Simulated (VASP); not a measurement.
Write the native input for VASP 6.6.1 that does the following.

```yaml
Task: single point
Functional: PBE
Dispersion: D3(BJ)
Potentials_or_basis: VASP PAW PBE potentials, release 64 (N, Si, Mo_sv)
Cutoff: 520 eV
k_mesh: 12 × 12 × 1
Occupations: gaussian, width 0.04 eV
Spin: no spin polarisation
Dipole_correction: yes
Further_INCAR_settings: ALGO = Normal; EDIFF = 1e-06; NBANDS = 30; NELMDL = -8
```

The structure of Si2MoN4 lies in POSCAR:

```
Si2MoN4
1.0
    3.0101708064      0.0000000000      0.0000000000
   -1.5050854032      2.6068843881      0.0000000000
    0.0000000000      0.0000000000     29.6000000000
N Si Mo
4 2 1
Direct
    0.0000000000      0.0000000000      0.5061407432
    0.6666666667      0.3333333333      0.5805896062
    0.6666666667      0.3333333333      0.6624240112
    0.0000000000      0.0000000000      0.7371948714
    0.6666666667      0.3333333333      0.5214814124
    0.6666666667      0.3333333333      0.7214384955
    0.3333333333      0.6666666667      0.6214839487
```

One way to write it, as run:

INCAR

```
PREC     = Accurate       # precision mode
ENCUT    = 520            # plane-wave cutoff, eV
EDIFF    = 1E-6           # SCF threshold, eV
ISMEAR   = 0              # smearing method
SIGMA    = 0.04           # smearing width, eV
LREAL    = F              # projectors in reciprocal space
LASPH    = T              # aspherical terms in the spheres
NELM     = 120            # most SCF steps
ALGO     = Normal         # electronic algorithm
ISIF     = 2              # what is computed and relaxed
LWAVE    = F              # write WAVECAR
LCHARG   = T              # write CHGCAR
LDIPOL   = T            
IDIPOL   = 3            
DIPOL    = 0.5 0.5 0.622
GGA      = PE             # functional
IVDW     = 12             # dispersion correction
LELF     = T              # ELF
LVHAR    = T            
LVACPOTAV= T            
NBANDS   = 30             # bands
GGA_COMPAT= F            
NELMDL   = -8
```

KPOINTS

```
Automatic mesh
0
Gamma
  12 12 1
```

Potentials or basis: VASP PAW PBE potentials, release 64 (N, Si, Mo_sv).

The run is started by

```console
$ cat potpaw_PBE.64/N/POTCAR potpaw_PBE.64/Si/POTCAR potpaw_PBE.64/Mo_sv/POTCAR > POTCAR
$ mpirun -np 1 vasp_std > vasp.out
```

Results of the run:

```json
{
  "Largest force": "0.210 eV/Å",
  "Band gap on the k mesh": "0.99 eV (least direct gap 1.60 eV)",
  "Dispersion energy per atom": "-0.246 eV",
  "Ionisation potential of the upper face": "5.11 eV"
}
```

It took 4.7 min on 1 thread of Intel Xeon 8481C, on a shared host, peak memory 0.43 GiB.
